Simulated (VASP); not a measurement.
**HfB: single point with PBEsol**

The system is HfB.

```
Hf B
1.0
     0.00000    2.25225    2.36775
     2.25225    0.00000    2.36775
     2.25225    2.25225    0.00000
Hf B
1 1
Direct
  0.50000 0.50000 0.50000
  0.00000 0.00000 0.00000
```

This cell differs from its parent crystal: strain -0.025 along x and y, +0.025 along z.

| Quantity | Value |
| --- | --- |
| Program | VASP 6.6.1 |
| Task | single point |
| Functional | PBEsol |
| Potentials or basis | VASP PAW PBE potentials, release 64 (Hf_pv, B) |
| Cutoff | 500 eV |
| k mesh | 18 × 18 × 18 |
| Occupations | gaussian, width 0.15 eV |
| Spin | no spin polarisation |

```
Pressure               : 32.9 GPa
Band gap on the k mesh : zero (an odd number of electrons rules out a gap without spin polarisation)
```

Stress tensor (GPa, compression positive):
```
41.92  0.00  0.00
 0.00 41.92  0.00
 0.00  0.00 14.77
```

Levels at points of the mesh, in eV from the Fermi level:
| k point | band 4 | band 5 | band 6 | band 7 | band 8 | band 9 | band 10 | band 11 |
| --- | --- | --- | --- | --- | --- | --- | --- | --- |
| (0.00, 0.00, 0.00) | -9.65 | 1.76 | 2.39 | 2.39 | 3.82 | 3.87 | 4.20 | 4.20 |
| (0.50, 0.00, 0.00) | -5.13 | -3.87 | -1.56 | -1.36 | 6.49 | 6.88 | 7.84 | 8.57 |
| (0.50, 0.50, 0.00) | -6.88 | -1.22 | -1.18 | 2.76 | 2.76 | 6.36 | 8.09 | 8.09 |
| (0.50, 0.00, 0.50) | -6.75 | -1.24 | -0.58 | 2.24 | 2.51 | 6.33 | 7.71 | 8.43 |

Wall time 61 s on 1 thread of Intel(R) Xeon(R) Processor (Emerald Rapids), with other jobs on the host, peak memory 0.27 GiB.

Caveat: the cell differs from its parent crystal (strain -0.025 along x and y, +0.025 along z); the stress differs along the axes, from 15 to 42 GPa; the PAW data sets were made with another functional, which shifts forces and pressure a little; spin-orbit coupling is left out, which moves the levels of the heavy elements; an odd number of electrons without spin polarisation forces a metal; a magnetic or distorted state may lie lower.
